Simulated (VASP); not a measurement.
A run of VASP 6.6.1:

Contents of POSCAR:

```
LaAgS2
1.0
    2.1339910000      1.2320600000      5.9402530000
   -2.1339910000      1.2320600000      5.9402530000
    0.0000000000     -2.4641200000      5.9402530000
Ag La S
1 1 2
Direct
    1.0302507278     -0.0249060184     -0.0062785081
    0.4821101210      0.5071359997      0.5034091584
    0.2330863219      0.2907135565      0.2422641260
    0.7061854458      0.7571439550      0.7732617006
```

INCAR.step1

```
SYSTEM = LaAgS2
PREC = Accurate
ENCUT = 520
ISMEAR = -1
SIGMA = 0.039
LREAL = .False.
LASPH = .True.
NELM = 60
NBANDS = 25
GGA = PE
ALGO = Normal
EDIFF = 1E-4
LWAVE = .True.
LCHARG = .False.
```

INCAR.step2

```
SYSTEM = LaAgS2
PREC = Accurate
ENCUT = 520
EDIFF = 1E-7
ISMEAR = -1
SIGMA = 0.039
LREAL = .False.
LASPH = .True.
NELM = 60
ALGO = Normal
ISIF = 2
LWAVE = .False.
LCHARG = .False.
METAGGA = R2SCAN
LMIXTAU = .True.
NBANDS = 25
ISTART = 1
```

KPOINTS

```
Automatic mesh
0
Gamma
  4 4 4
  0 0 0
```

Potentials or basis: VASP PAW PBE potentials, release 64 (Ag, La, S).

Launch:

```console
$ cat potpaw_PBE.64/Ag/POTCAR potpaw_PBE.64/La/POTCAR potpaw_PBE.64/S/POTCAR > POTCAR
$ cp INCAR.step1 INCAR
$ mpirun -np 1 vasp_std > vasp.out
$ cp INCAR.step2 INCAR
$ mpirun -np 1 vasp_std > vasp.out
```

Hardware: 1 thread of Intel(R) Xeon(R) 6975P-C (Granite Rapids) (shared host).

Question: Estimate the wall time of this run.

Answer: Wall time 5.5 min on 1 thread of Intel(R) Xeon(R) 6975P-C (Granite Rapids) (shared host), peak memory 0.42 GiB. Counts: k points 36.
